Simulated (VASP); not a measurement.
# Al16Cl in VASP: a series of runs

Al16Cl is run at these levels: LDA; tasks: single point.

Everything below comes from runs of VASP 6.6.1. Logs are shortened: lines on timing, memory, paths and dates and some standing lists are left out, and cuts for length are marked.

### 1 The cell of the first run

The cell holds a slab with vacuum, 17 atoms: a = 5.728 Å, b = 5.728 Å, c = 18.075 Å, α = 90.00°, β = 90.00°, γ = 90.00°.

### 2 Single point, LDA

INCAR

```
PREC     = Accurate       # precision mode
ENCUT    = 400            # plane-wave cutoff, eV
EDIFF    = 1E-6           # SCF threshold, eV
ISMEAR   = 0              # smearing method
SIGMA    = 0.15           # smearing width, eV
LREAL    = F              # projectors in reciprocal space
LASPH    = T              # aspherical terms in the spheres
NELM     = 120            # most SCF steps
ALGO     = Normal         # electronic algorithm
ISIF     = 2              # what is computed and relaxed
LWAVE    = F              # write WAVECAR
LCHARG   = F              # write CHGCAR
GGA      = CA             # functional
NBANDS   = 42             # bands
GGA_COMPAT= F            
NELMDL   = -8
```

KPOINTS

```
regular mesh
0
Gamma
  3 3 1
```

POSCAR

```
Al16Cl
1.0
    5.7275650000      0.0000000000      0.0000000000
    0.0000000000      5.7275650000      0.0000000000
    0.0000000000      0.0000000000     18.0750000000
Al Cl
16 1
Direct
    0.2499999564      0.2499999564      0.0553249793
    0.7500000436      0.2499999564      0.0553249793
    0.2499999564      0.7500000436      0.0553249793
    0.7500000436      0.7500000436      0.0553249793
    0.0008787329     -0.0050642812      0.1623857815
    0.5006193732     -0.0053684245      0.1628770678
    0.0008928751      0.5051860607      0.1624229599
    0.5006375310      0.5055270433      0.1629242047
    0.2505837996      0.2500774762      0.2712833195
    0.7530327460      0.2500806189      0.2711036238
    0.2453512095      0.7503040123      0.2781113693
    0.7592163511      0.7503235668      0.2780719225
    0.0024329711      0.0108419547      0.3836461964
    0.5029180812      0.0115834565      0.3782934440
    0.0024095754      0.4891034846      0.3835157953
    0.5028342760      0.4892983318      0.3781913140
    0.0049925230      0.7495661769      0.4851251452
```

Potentials or basis: VASP PAW LDA potentials, release 64 (Al, Cl).

Launch:

```bash
$ cat potpaw_LDA.64/Al/POTCAR potpaw_LDA.64/Cl/POTCAR > POTCAR
$ mpirun -np 1 vasp_std > vasp.out
```

OUTCAR:

```text
PREC = Accurate
   ENCUT = 400
   EDIFF = 1E-6
   ISMEAR = 0
   LREAL = F
   LASPH = T
   NELM = 120
   ISIF = 2
   GGA = CA
   NELMDL = -8

 ion  position               nearest neighbor table
   1  0.250  0.250  0.055-   5 2.81   7 2.81   6 2.82   8 2.83   2 2.86   3 2.86   2 2.86   3 2.86

   2  0.750  0.250  0.055-   5 2.82   7 2.82   6 2.82   8 2.82   1 2.86   4 2.86   4 2.86   1 2.86

   3  0.250  0.750  0.055-   5 2.78   7 2.78   6 2.79   8 2.79   1 2.86   4 2.86   4 2.86   1 2.86
[... 23 lines left out ...]
  15  0.002  0.489  0.384-  17 2.37  13 2.74  11 2.79  12 2.79   9 2.83  10 2.84  16 2.86  16 2.87
                            13 2.99
  16  0.503  0.489  0.378-  14 2.74  12 2.77  10 2.77  11 2.77   9 2.77  15 2.86  15 2.87  14 2.99

  17  0.005  0.750  0.485-  15 2.37  13 2.37

  LATTYP: Found a simple tetragonal cell.
 ALAT       =     5.7275650000
 C/A-ratio  =     3.1557913354

  Lattice vectors:

 A1 = (   5.7275650000,   0.0000000000,   0.0000000000)
 A2 = (   0.0000000000,   5.7275650000,   0.0000000000)
 A3 = (   0.0000000000,   0.0000000000,  18.0750000000)

Analysis of symmetry for initial positions (statically):
=====================================================================
 Subroutine PRICEL returns:
 Original cell was already a primitive cell.

 Routine SETGRP: Setting up the symmetry group for a
 simple tetragonal supercell.

 Subroutine GETGRP returns: Found  1 space group operations
 (whereof  1 operations were pure point group operations)
 out of a pool of 16 trial point group operations.

The static configuration has the point symmetry C_1 .

Analysis of symmetry for dynamics (positions and initial velocities):
=====================================================================
 Subroutine PRICEL returns:
 Original cell was already a primitive cell.

 Routine SETGRP: Setting up the symmetry group for a
 simple tetragonal supercell.

 Subroutine GETGRP returns: Found  1 space group operations
 (whereof  1 operations were pure point group operations)
 out of a pool of 16 trial point group operations.

The dynamic configuration has the point symmetry C_1 .

 Subroutine INISYM returns: Found  1 space group operations
 (whereof  1 operations are pure point group operations),
 and found     1 'primitive' translations

----------------------------------------------------------------------------------------

                                     Primitive cell

  volume of cell :     592.9504

  direct lattice vectors                    reciprocal lattice vectors
     5.727565000  0.000000000  0.000000000     0.174594265  0.000000000  0.000000000
     0.000000000  5.727565000  0.000000000     0.000000000  0.174594265  0.000000000
     0.000000000  0.000000000 18.075000000     0.000000000  0.000000000  0.055325035

  length of vectors
     5.727565000  5.727565000 18.075000000     0.174594265  0.174594265  0.055325035

  position of ions in fractional coordinates (direct lattice)
     0.249999956  0.249999956  0.055324979
     0.750000044  0.249999956  0.055324979
     0.249999956  0.750000044  0.055324979
     0.750000044  0.750000044  0.055324979
     0.000878733  0.994935719  0.162385781
     0.500619373  0.994631576  0.162877068
[... 9 lines left out ...]
     0.502834276  0.489298332  0.378191314
     0.004992523  0.749566177  0.485125145

  ion indices of the primitive-cell ions
   primitive index   ion index
                 1           1
                 2           2
                 3           3
                 4           4
                 5           5
                 6           6
[... 9 lines left out ...]
                16          16
                17          17

----------------------------------------------------------------------------------------

 KPOINTS: regular mesh

Automatic generation of k-mesh.
 Grid dimensions read from file:
 generate k-points for:    3    3    1

 Generating k-lattice:

  Cartesian coordinates                     Fractional coordinates (reciprocal lattice)
     0.058198088  0.000000000  0.000000000     0.333333333  0.000000000  0.000000000
     0.000000000  0.058198088  0.000000000     0.000000000  0.333333333  0.000000000
     0.000000000  0.000000000  0.055325035     0.000000000  0.000000000  1.000000000

  Length of vectors
     0.058198088  0.058198088  0.055325035

  Shift w.r.t. Gamma in fractional coordinates (k-lattice)
     0.000000000  0.000000000  0.000000000

 Subroutine IBZKPT returns following result:
 ===========================================

 Found      5 irreducible k-points:

 Following reciprocal coordinates:
            Coordinates               Weight
  0.000000  0.000000  0.000000      1.000000
  0.333333  0.000000  0.000000      2.000000
  0.000000  0.333333  0.000000      2.000000
  0.333333  0.333333  0.000000      2.000000
 -0.333333  0.333333  0.000000      2.000000
   k-points           NKPTS =      5   k-points in BZ     NKDIM =      5   number of bands    NBANDS=     42
   number of dos      NEDOS =    301   number of ions     NIONS =     17
   total plane-waves  NPLWV = 192000
   dimension x,y,z NGX =    40 NGY =   40 NGZ =  120
   dimension x,y,z NGXF=    80 NGYF=   80 NGZF=  240
   ions per type =              16   1
   NGX,Y,Z   is equivalent  to a cutoff of  11.61, 11.61, 11.04 a.u.
   NGXF,Y,Z  is equivalent  to a cutoff of  23.22, 23.22, 22.07 a.u.
 SYSTEM =  unknown system
   PREC   = accura    normal or accurate (medium, high low for compatibility)
   ISTART =      0    job   : 0-new  1-cont  2-samecut
   ICHARG =      2    charge: 1-file 2-atom 10-const
   ISPIN  =      1    spin polarized calculation?
   LNONCOLLINEAR =      F non collinear calculations
   LSORBIT =      F    spin-orbit coupling
   LASPH  =      T    aspherical Exc in radial PAW
   ENCUT  =  400.0 eV  29.40 Ry    5.42 a.u.   9.34  9.34 29.48*2*pi/ulx,y,z
   NELM   =    120;   NELMIN=  2; NELMDL= -8     # of ELM steps
   EDIFF  = 0.1E-05   stopping-criterion for ELM
   LREAL  =      F    real-space projection
   EDIFFG = 0.1E-04   stopping-criterion for IOM
   NSW    =      0    number of steps for IOM
   IBRION =     -1    ionic relax: 0-MD 1-quasi-New 2-CG
   NFREE  =      0    steps in history (QN), initial steepest desc. (CG)
   ISIF   =      2    stress and relaxation
   ISYM   =      2    0-nonsym 1-usesym 2-fastsym
   POTIM  = 0.5000    time-step for ionic-motion
   TEBEG  =    0.0;   TEEND  =   0.0 temperature during run
   PSTRESS=    0.0 pullay stress
   NELECT =      55.0000    total number of electrons
   NUPDOWN=      -1.0000    fix difference up-down
   EMIN   =  10.00;   EMAX   =-10.00  energy-range for DOS
   EFERMI =   0.00;   METHOD = LEGACY
   ISMEAR =     0;   SIGMA  =   0.15  broadening in eV -4-tet -1-fermi 0-gaus
   EFERMI_NEDOS =   21; number of points for ismear=-14 and -15
   IALGO  =     38    algorithm
   IMIX   =      4    mixing-type and parameters
     AMIX     =   0.40;   BMIX     =  1.00
     AMIX_MAG =   1.60;   BMIX_MAG =  1.00
  volume/ion in A,a.u.               =      34.88       235.38
  Fermi-wavevector in a.u.,A,eV,Ry     =   0.741065  1.400410  7.472010  0.549177
  Thomas-Fermi vector in A             =   1.835617
   LORBIT       =      0    0 simple, 1 ext, 2 COOP (PROOUT), +10 PAW based schemes
   GGA     = CA    functional components
   LHFCALC =     F    Hartree Fock is set to
   AEXX    =    0.0000 exact exchange contribution
   IVDW    =     0    specifies the selected vdW correction
   LEPSILON=     F    determine dielectric tensor
   LRPA    =     F    only Hartree local field effects (RPA)
 non-spin polarized calculation
 Gauss-broadening in eV      SIGMA  =   0.15
  energy-cutoff  :      400.00
  volume of cell :      592.95
 maximum number of plane-waves:     10783
 NGX is ok and might be reduce to    40

 number of electron      54.9999998 magnetization

 Free energy of the ion-electron system (eV)
  ---------------------------------------------------
  ext. energy  EPLUGINS =         0.00000000
  ---------------------------------------------------
  free energy    TOTEN  =       -67.24241460 eV

  energy without entropy =      -67.18506761  energy(sigma->0) =      -67.21374111

 E-fermi :   1.3938     XC(G=0):  -5.9546

 val. band max:        1.3905576789   @ k =   0.0000   0.0000   0.0000
 cond. band min:       1.4592392923   @ k =   0.0000   0.0000   0.0000
 fundamental gap:      0.0686816134
 Fermi energy:         1.3938020562

 k-point     1 :       0.0000    0.0000    0.0000
  band No.  band energies     occupation
      1     -15.1615      2.00000
      2      -9.4096      2.00000
      3      -8.0546      2.00000
      4      -5.8331      2.00000
      5      -5.1407      2.00000
      6      -5.1236      2.00000
[... 31 lines left out ...]
     38       3.6256      0.00000
     39       3.7597      0.00000

 k-point     2 :       0.3333    0.0000    0.0000
  band No.  band energies     occupation
      1     -15.1589      2.00000
      2      -8.9153      2.00000
      3      -7.5748      2.00000
      4      -7.4426      2.00000
      5      -6.1581      2.00000
      6      -5.4019      2.00000
[... 31 lines left out ...]
     38       3.7437      0.00000
     39       4.0493      0.00000

 k-point     3 :       0.0000    0.3333    0.0000
  band No.  band energies     occupation
      1     -15.1575      2.00000
      2      -8.9170      2.00000
      3      -7.5929      2.00000
      4      -7.4345      2.00000
      5      -6.1847      2.00000
      6      -5.4504      2.00000
[... 31 lines left out ...]
     38       3.8430      0.00000
     39       3.9904      0.00000

 k-point     4 :       0.3333    0.3333    0.0000
  band No.  band energies     occupation
      1     -15.1550      2.00000
      2      -8.4244      2.00000
      3      -7.1129      2.00000
      4      -6.9812      2.00000
      5      -6.9281      2.00000
      6      -5.7560      2.00000
[... 31 lines left out ...]
     38       3.8960      0.00000
     39       4.4012      0.00000

 k-point     5 :      -0.3333    0.3333    0.0000
  band No.  band energies     occupation
      1     -15.1550      2.00000
      2      -8.4244      2.00000
      3      -7.1129      2.00000
      4      -6.9814      2.00000
      5      -6.9280      2.00000
      6      -5.7561      2.00000
[... 31 lines left out ...]
     38       3.8961      0.00000
     39       4.4013      0.00000
 [bands above 39 left out]

------------------------ aborting loop because EDIFF is reached ----------------------------------------

  FORCE on cell =-STRESS in cart. coord.  units (eV):
  Direction    XX          YY          ZZ          XY          YZ          ZX
  --------------------------------------------------------------------------------------
  -------------------------------------------------------------------------------------
  Total       -8.2363155     -7.7490230      0.0603580      0.0001086     -0.0066904     -0.0918915
  in kB      -22.2548770    -20.9381917      0.1630899      0.0002935     -0.0180778     -0.2482949
  external PRESSURE =     -14.3433263 kB  Pullay stress =       0.0000000 kB

 VOLUME and BASIS-vectors are now :
 -----------------------------------------------------------------------------
  energy-cutoff  :      400.00
  volume of cell :      592.95
      direct lattice vectors                 reciprocal lattice vectors
     5.727565000  0.000000000  0.000000000     0.174594265  0.000000000  0.000000000
     0.000000000  5.727565000  0.000000000     0.000000000  0.174594265  0.000000000
     0.000000000  0.000000000 18.075000000     0.000000000  0.000000000  0.055325035

 POSITION                                       TOTAL-FORCE (eV/Angst)
 -----------------------------------------------------------------------------------
      1.43189      1.43189      1.00000        -0.004557      0.001572      0.018700
      4.29567      1.43189      1.00000         0.012577      0.001598      0.019183
      1.43189      4.29567      1.00000         0.005412     -0.000713     -0.033208
      4.29567      4.29567      1.00000         0.002741     -0.000738     -0.027961
      0.00503      5.69856      2.93512        -0.001636      0.000579      0.003247
      2.86733      5.69682      2.94400         0.000875      0.001366      0.003818
[... 9 lines left out ...]
      2.88002      2.80249      6.83581        -0.001901      0.007400      0.005412
      0.02859      4.29319      8.76864        -0.004141      0.000608     -0.004870
 -----------------------------------------------------------------------------------
    total drift:                                0.000463     -0.000073      0.000108

  FREE ENERGIE OF THE ION-ELECTRON SYSTEM (eV)
  ---------------------------------------------------
  free  energy   TOTEN  =       -67.2424146004 eV

  energy  without entropy=      -67.1850676138  energy(sigma->0) =      -67.21374111
```

It took 2.2 min on 1 thread of Intel Xeon 8481C, shared host; peak memory 0.36 GiB.

Results:

* Free energy: -67.2424 eV
* Largest force: 0.034 eV/Å
* Band gap on the k mesh: zero (an odd number of electrons rules out a gap without spin polarisation)

Forces in eV/Å, atoms in the order of the input:
```
Al  -0.005  0.002  0.019
Al   0.013  0.002  0.019
Al   0.005 -0.001 -0.033
Al   0.003 -0.001 -0.028
Al  -0.002  0.001  0.003
Al   0.001  0.001  0.004
Al  -0.002  0.000  0.003
Al   0.001 -0.002  0.003
Al   0.002  0.001 -0.004
Al  -0.004  0.002 -0.003
Al   0.001 -0.001 -0.002
Al  -0.001 -0.002 -0.002
Al   0.000  0.000  0.007
Al  -0.004 -0.011  0.005
Al  -0.001  0.001  0.009
Al  -0.002  0.007  0.005
Cl  -0.004  0.001 -0.005
```

Levels at points of the mesh, in eV from the Fermi level:
| k point | band 26 | band 27 | band 28 | band 29 | band 30 | band 31 |
| --- | --- | --- | --- | --- | --- | --- |
| (0.00, 0.00, 0.00) | -1.37 | -1.25 | -0.02 | 0.00 | 0.07 | 0.27 |

Caveat: the k points lie up to 0.37 Å⁻¹ apart, too coarse for converged energies and pressures of a metal; there is no dipole correction, which matters where the two faces differ.

### 3 Single point, LDA

INCAR

```
  PREC = Accurate
  ENCUT = 400
  EDIFF = 1E-6
  ISMEAR = 0
  SIGMA = 0.15
  LREAL = F
  LASPH = T
  NELM = 120
  ALGO = Normal
  ISIF = 2
  LWAVE = F
  LCHARG = F
  GGA = CA
  NBANDS = 42
  GGA_COMPAT = F
  NELMDL = -8
```

KPOINTS

```
Automatic mesh
0
Gamma
  3 3 1
```

POSCAR

```
Al16Cl
1.0
    5.7275650000      0.0000000000      0.0000000000
    0.0000000000      5.7275650000      0.0000000000
    0.0000000000      0.0000000000     18.0750000000
Al Cl
16 1
Direct
    0.2499999564      0.2499999564      0.0553249793
    0.7500000436      0.2499999564      0.0553249793
    0.2499999564      0.7500000436      0.0553249793
    0.7500000436      0.7500000436      0.0553249793
    0.0008928751      0.0051859734      0.1624229599
    0.5006375310      0.0055269560      0.1629242047
    0.0008787329      0.4949358061      0.1623857815
    0.5006193732      0.4946314883      0.1628770678
    0.2453512095      0.2503040996      0.2781113693
    0.7592163511      0.2503236541      0.2780719225
    0.2505837996      0.7500773889      0.2712833195
    0.7530327460      0.7500807062      0.2711036238
    0.0024095754     -0.0108964281      0.3835157953
    0.5028342760     -0.0107015809      0.3781913140
    0.0024329711      0.5108418674      0.3836461964
    0.5029180812      0.5115833692      0.3782934440
    0.0049925230      0.2495660896      0.4851251452
```

Potentials or basis: VASP PAW LDA potentials, release 64 (Al, Cl).

Launch:

```bash
$ cat potpaw_LDA.64/Al/POTCAR potpaw_LDA.64/Cl/POTCAR > POTCAR
$ mpirun -np 1 vasp_std > vasp.out
```

Wall time 3.5 min (1 thread of Intel Xeon 8481C, shared host); peak memory 0.36 GiB.

Results (log left out):

* Free energy: -67.2424 eV
* Largest force: 0.034 eV/Å
* Band gap on the k mesh: zero (an odd number of electrons rules out a gap without spin polarisation)

Forces on the atoms (eV/Å):
```
Al   0.005 -0.001 -0.033
Al   0.003 -0.001 -0.028
Al  -0.005  0.002  0.019
Al   0.013  0.002  0.019
Al  -0.002  0.000  0.003
Al   0.001 -0.002  0.003
Al  -0.002  0.001  0.003
Al   0.001  0.001  0.004
Al   0.001 -0.001 -0.002
Al  -0.001 -0.002 -0.002
Al   0.002  0.001 -0.004
Al  -0.004  0.002 -0.003
Al  -0.001  0.001  0.009
Al  -0.002  0.007  0.005
Al   0.000  0.000  0.007
Al  -0.004 -0.011  0.005
Cl  -0.004  0.001 -0.005
```

Levels at points of the mesh, in eV from the Fermi level:
| k point | band 26 | band 27 | band 28 | band 29 | band 30 | band 31 |
| --- | --- | --- | --- | --- | --- | --- |
| (0.00, 0.00, 0.00) | -1.37 | -1.25 | -0.02 | 0.00 | 0.07 | 0.28 |

Caveat: the k points lie up to 0.37 Å⁻¹ apart, too coarse for converged energies and pressures of a metal; there is no dipole correction, which matters where the two faces differ.

The gap in the log of VASP goes by the Fermi energy; the results here count the filled bands.